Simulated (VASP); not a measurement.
# SiF3 (C2/m) in VASP: notebook, part 2 of 2

VASP 6.6.1. Earlier steps stand in the parts before.

### 3 Single point, PBE

File INCAR:

```
SYSTEM = SiF3
  ALGO = Normal
  EDIFF = 1E-6
  ENCUT = 600
  GGA = PE
  GGA_COMPAT = .FALSE.
  ISIF = 2
  ISMEAR = -1
  LASPH = .TRUE.
  LCHARG = .FALSE.
  LREAL = .FALSE.
  LWAVE = .FALSE.
  NBANDS = 35
  NELM = 120
  PREC = Accurate
  SIGMA = 0.1
```

File KPOINTS:

```
k-points
0
G
  4 4 4
  0 0 0
```

File POSCAR:

```
SiF3
1.0
    2.5395320000      4.3795790000      0.0000000000
    2.5395320000     -4.3795790000      0.0000000000
    1.8228790000      0.0000000000     -5.4518130000
F Si
6 2
Direct
    0.7416000000      0.7416000000      0.7428000000
    0.2584000000      0.2584000000      0.2572000000
    0.4208300000      0.1083700000      0.7701000000
    0.8916300000      0.5791700000      0.2299000000
    0.5791700000      0.8916300000      0.2299000000
    0.1083700000      0.4208300000      0.7701000000
    0.4523000000      0.4523000000      0.6622000000
    0.5477000000      0.5477000000      0.3378000000
```

Potentials or basis: VASP PAW PBE potentials, release 64 (F, Si).

Launch:

```console
$ cat potpaw_PBE.64/F/POTCAR potpaw_PBE.64/Si/POTCAR > POTCAR
$ mpirun -np 1 vasp_std > vasp.out
```

OUTCAR:

```text
SYSTEM = SiF3
   EDIFF = 1E-6
   ENCUT = 600
   GGA = PE
   ISIF = 2
   ISMEAR = -1
   LASPH = .TRUE.
   LREAL = .FALSE.
   NELM = 120
   PREC = Accurate

 ion  position               nearest neighbor table
   1  0.742  0.742  0.743-   7 1.67
   2  0.258  0.258  0.257-   8 1.67
   3  0.421  0.108  0.770-   7 1.67
   4  0.892  0.579  0.230-   8 1.67
   5  0.579  0.892  0.230-   8 1.67
   6  0.108  0.421  0.770-   7 1.67
   7  0.452  0.452  0.662-   3 1.67   6 1.67   1 1.67   8 1.77
   8  0.548  0.548  0.338-   4 1.67   5 1.67   2 1.67   7 1.77

  LATTYP: Found a base centered monoclinic cell.
 ALAT       =     5.0790640000
 B/A-ratio  =     1.7245614546
 C/A-ratio  =     1.1318013226
 COS(beta)  =    -0.3171056349

  Lattice vectors:

 A1 = (  -2.5395320000,  -4.3795790000,   0.0000000000)
 A2 = (  -2.5395320000,   4.3795790000,   0.0000000000)
 A3 = (   1.8228790000,   0.0000000000,  -5.4518130000)

Analysis of symmetry for initial positions (statically):
=====================================================================
 Subroutine PRICEL returns:
 Original cell was already a primitive cell.

 Routine SETGRP: Setting up the symmetry group for a
 base centered monoclinic supercell.

 Subroutine GETGRP returns: Found  4 space group operations
 (whereof  4 operations were pure point group operations)
 out of a pool of  4 trial point group operations.

The static configuration has the point symmetry C_2h.

Analysis of symmetry for dynamics (positions and initial velocities):
=====================================================================
 Subroutine PRICEL returns:
[... 137 lines left out ...]
   IALGO  =     38    algorithm
   IMIX   =      4    mixing-type and parameters
     AMIX     =   0.40;   BMIX     =  1.00
     AMIX_MAG =   1.60;   BMIX_MAG =  1.00
  volume/ion in A,a.u.               =      15.16       102.30
  Fermi-wavevector in a.u.,A,eV,Ry     =   1.218463  2.302562 20.199932  1.484653
  Thomas-Fermi vector in A             =   2.353749
   LORBIT       =      0    0 simple, 1 ext, 2 COOP (PROOUT), +10 PAW based schemes
   GGA     = PE    functional components
   LHFCALC =     F    Hartree Fock is set to
   AEXX    =    0.0000 exact exchange contribution
   IVDW    =     0    specifies the selected vdW correction
   LEPSILON=     F    determine dielectric tensor
   LRPA    =     F    only Hartree local field effects (RPA)
 non-spin polarized calculation
  energy-cutoff  :      600.00
  volume of cell :      121.27
 maximum number of plane-waves:      4061
   NGX = 21   NGY = 21   NGZ = 23

 number of electron      50.0000020 magnetization

 Free energy of the ion-electron system (eV)
  ---------------------------------------------------
  ext. energy  EPLUGINS =         0.00000000
  ---------------------------------------------------
  free energy    TOTEN  =       -40.28050439 eV

  energy without entropy =      -40.28050439  energy(sigma->0) =      -40.28050439

 E-fermi :  -0.2705     XC(G=0):  -8.2343

 val. band max:       -2.6117453971   @ k =   0.0000   0.0000   0.5000
 cond. band min:       3.5203650221   @ k =   0.5000   0.5000   0.0000
 fundamental gap:      6.1321104191
 Fermi energy:        -0.2704785818

 k-point     1 :       0.0000    0.0000    0.0000
  band No.  band energies     occupation
      1     -24.2996      2.00000
      2     -24.0110      2.00000
      3     -23.5989      2.00000
      4     -23.5597      2.00000
      5     -23.4933      2.00000
      6     -23.4468      2.00000
[... 901 lines left out ...]
     34      10.4315      0.00000
     35      11.0885      0.00000

------------------------ aborting loop because EDIFF is reached ----------------------------------------

  FORCE on cell =-STRESS in cart. coord.  units (eV):
  Direction    XX          YY          ZZ          XY          YZ          ZX
  --------------------------------------------------------------------------------------
  -------------------------------------------------------------------------------------
  Total       -8.5391067     -8.9303815     32.0048577      0.0000000      0.0000000     -2.9097451
  in kB     -112.8147853   -117.9841294    422.8335916      0.0000000      0.0000000    -38.4422256
  external PRESSURE =      64.0115590 kB  Pullay stress =       0.0000000 kB

 VOLUME and BASIS-vectors are now :
 -----------------------------------------------------------------------------
  energy-cutoff  :      600.00
  volume of cell :      121.27
      direct lattice vectors                 reciprocal lattice vectors
     2.539532000  4.379579000  0.000000000     0.196886670  0.114166225  0.065831417
     2.539532000 -4.379579000  0.000000000     0.196886670 -0.114166225  0.065831417
     1.822879000  0.000000000 -5.451813000     0.000000000  0.000000000 -0.183425220

 POSITION                                       TOTAL-FORCE (eV/Angst)
 -----------------------------------------------------------------------------------
      5.12067      0.00000     -4.04961        -2.037925      0.000000      0.236720
      1.78127      0.00000     -1.40221         2.037925      0.000000     -0.236720
      2.74772      1.36844     -4.19844         1.026426     -1.784716      0.587563
      4.15422      1.36844     -1.25337        -1.026426     -1.784716     -0.587563
      4.15422     -1.36844     -1.25337        -1.026426      1.784716     -0.587563
      2.74772     -1.36844     -4.19844         1.026426      1.784716      0.587563
      3.50437      0.00000     -3.61019         1.012113      0.000000    -19.993160
      3.39757      0.00000     -1.84162        -1.012113      0.000000     19.993160
 -----------------------------------------------------------------------------------
    total drift:                               -0.000000     -0.000000      0.000000

  FREE ENERGIE OF THE ION-ELECTRON SYSTEM (eV)
  ---------------------------------------------------
  free  energy   TOTEN  =       -40.2805043877 eV

  energy  without entropy=      -40.2805043876  energy(sigma->0) =      -40.28050439
```

Run time: 1.8 min. Hardware: 1 thread of Intel Xeon 8481C, shared host; peak memory 0.3 GiB.

What came out:

```
Free energy            : -40.2805 eV
Pressure               : 6.4 GPa
Largest force          : 20.019 eV/Å
Band gap on the k mesh : 6.13 eV (least direct gap 6.31 eV)
```

Forces in eV/Å, atoms in the order of the input:
```
F    -2.038   0.000   0.237
F     2.038   0.000  -0.237
F     1.026  -1.785   0.588
F    -1.026  -1.785  -0.588
F    -1.026   1.785  -0.588
F     1.026   1.785   0.588
Si    1.012   0.000 -19.993
Si   -1.012   0.000  19.993
```

Stress tensor (GPa, compression positive):
```
-11.28   0.00  -3.84
  0.00 -11.80   0.00
 -3.84   0.00  42.28
```

Levels at points of the mesh, in eV from the valence-band top:
| k point | band 23 | band 24 | band 25 | band 26 | band 27 | band 28 |
| --- | --- | --- | --- | --- | --- | --- |
| (0.00, 0.00, 0.00) | -1.21 | -1.05 | -0.61 | 6.54 | 6.54 | 7.42 |
| (0.50, 0.00, 0.00) | -1.00 | -0.97 | -0.22 | 6.16 | 6.50 | 8.80 |
| (0.50, 0.50, 0.00) | -1.04 | -0.87 | -0.24 | 6.13 | 6.29 | 8.68 |
| (0.00, 0.00, 0.50) | -1.22 | -1.09 | 0.00 | 6.52 | 6.54 | 7.34 |
| (0.50, 0.00, 0.50) | -1.06 | -0.93 | -0.09 | 6.24 | 6.29 | 8.39 |
| (0.50, 0.50, 0.50) | -0.97 | -0.96 | -0.04 | 6.35 | 6.47 | 8.33 |

Caveat: the stress differs along the axes, from -12 to 42 GPa; forces of over 1 eV/Å act on the atoms, so gaps and moduli don't describe the material at rest.
